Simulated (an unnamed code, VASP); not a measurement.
**Sb in VASP and in the unnamed code**

```
Sb
1.0
     6.80844    0.00000    0.00000
    -3.40422    5.89629    0.00000
     0.00000    0.00000   23.33000
Sb
6
Direct
  0.50000 0.33333 0.61355
  0.15085 0.64769 0.61345
  0.81247 0.98090 0.61295
  0.15721 0.99151 0.68209
  0.82158 0.31592 0.68622
  0.48412 0.65401 0.68687
```

Alike in both runs: task single point; functional PBEsol; dispersion D3(BJ); k mesh 6 × 6 × 1; occupations gaussian, width 0.04 eV; no spin polarisation.

|  | VASP | unnamed code |
| --- | --- | --- |
| version | VASP 6.6.1 | unnamed code |
| potentials or method | VASP PAW PBE potentials, release 64 (Sb) | scalar-relativistic, plane waves, PAW |
| plane-wave cutoff (eV) | 400 | 420 |
| valence electrons in the cell | 30 | 90 |

VASP gave:

```
gap on the k mesh at the Fermi level (eV) : 0.77
least direct gap on the mesh (eV)         : 0.77
rms of the force components (eV/Å)        : 0.089
```

Question: Which values does the unnamed code return?

Answer: gap on the k mesh at the Fermi level (eV): 0.74; least direct gap on the mesh (eV): 0.74; rms of the force components (eV/Å): 0.049.

VASP's potentials were made for PBE, not for PBEsol, and the unnamed code warns of the same on its side. Atom by atom the forces differ by 0.074 eV/Å (rms over components). VASP's potentials hold 30 valence electrons a cell and the unnamed code's 90, so a difference there can come from the potentials and not from the codes. The unnamed code's warnings: xc potential rough in thin density.

Spin-orbit coupling is off throughout.

Cost of the runs:

- unnamed code: 37 s of wall time on 2 threads of an AMD EPYC 7R13 (Zen 3), started by `dft run input.yaml --threads 2 --pin off --max-ram 22528MiB --backend cpu --events-out ev --progress --plain --runs-dir out`.

Each time is that of a single run on a host shared with other jobs, which can slow it. A time includes anything else that the run computed. The unnamed code was a development build. These times show the scale of the cost.
